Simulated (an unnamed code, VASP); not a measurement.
## CaF2: VASP beside the unnamed code

INCAR

```
PREC = Accurate
ENCUT = 520
EDIFF = 1E-8
ISMEAR = -1
SIGMA = 0.02
LREAL = F
LASPH = T
NELM = 120
ALGO = Normal
ISIF = 2
LWAVE = F
LCHARG = F
GGA = PS
LEFG = T
NBANDS = 19
GGA_COMPAT = F
```

File KPOINTS:

```
regular mesh
0
Gamma
  8 8 8
```

Contents of POSCAR:

```
CaF2
1.0
    0.0000000000      2.6943366912      2.6943366912
    2.6943366912      0.0000000000      2.6943366912
    2.6943366912      2.6943366912      0.0000000000
Ca F
1 2
Direct
    0.0000000000      0.0000000000      0.0000000000
    0.2500000000      0.2500000000      0.2500000000
    0.7500000000      0.7500000000      0.7500000000
```

Input for the unnamed code:

```yaml
crystal:
  lattice:
    - [0.0, 2.6943366912, 2.6943366912]
    - [2.6943366912, 0.0, 2.6943366912]
    - [2.6943366912, 2.6943366912, 0.0]
  atoms:
    - { symbol: Ca, position: [0.0, 0.0, 0.0] }
    - { symbol: F, position: [0.25, 0.25, 0.25] }
    - { symbol: F, position: [0.75, 0.75, 0.75] }
kpoints:
  mp_grid: { grid: [8, 8, 8] }
scf:
  occupations: { method: fermi_dirac, width: 0.02 }
hamiltonian:
  xc: pbesol
  pseudopotentials: { kind: paw }
output:
  forces: true
  stress: true
  eigenvalues: true
  efg: { contact_densities: true }
```

Change from the starting cell: volume scaled by 0.96, PAW files.

Alike in both runs: task electric field gradients; functional PBEsol; k mesh 8 × 8 × 8; occupations fermi-dirac, width 0.02 eV; no spin polarisation.

|  | VASP | unnamed code |
| --- | --- | --- |
| version | VASP 6.6.1 | unnamed code |
| potentials or method | VASP PAW PBE potentials, release 64 (Ca_sv, F) | PAW with the unnamed code's default frozen-core files, scalar-relativistic |
| plane-wave cutoff (eV) | 520 | 420 |
| valence electrons in the cell | 24 | 24 |

|  | VASP | unnamed code | unnamed code less VASP |
| --- | --- | --- | --- |
| gap on the k mesh at the Fermi level (eV) | 7.33 | 7.35 | +0.025 |
| pressure (GPa) | 1.9 | 1.6 | -0.34 |

VASP's potentials were made for PBE, not for PBEsol. With one functional, cell and mesh, what is left measures potentials, basis and numerics.

Time and hardware:

- unnamed code: 2.2 s of wall time on 1 thread of an Arm Neoverse V1, started by `dft run input.yaml --threads 1 --pin off --max-ram 6144MiB --backend cpu --events-out ev --progress --plain --runs-dir out`.

Each time is that of a single run on a host shared with other jobs, which can slow it. A run may also have computed things that aren't shown. The unnamed code was a development build.
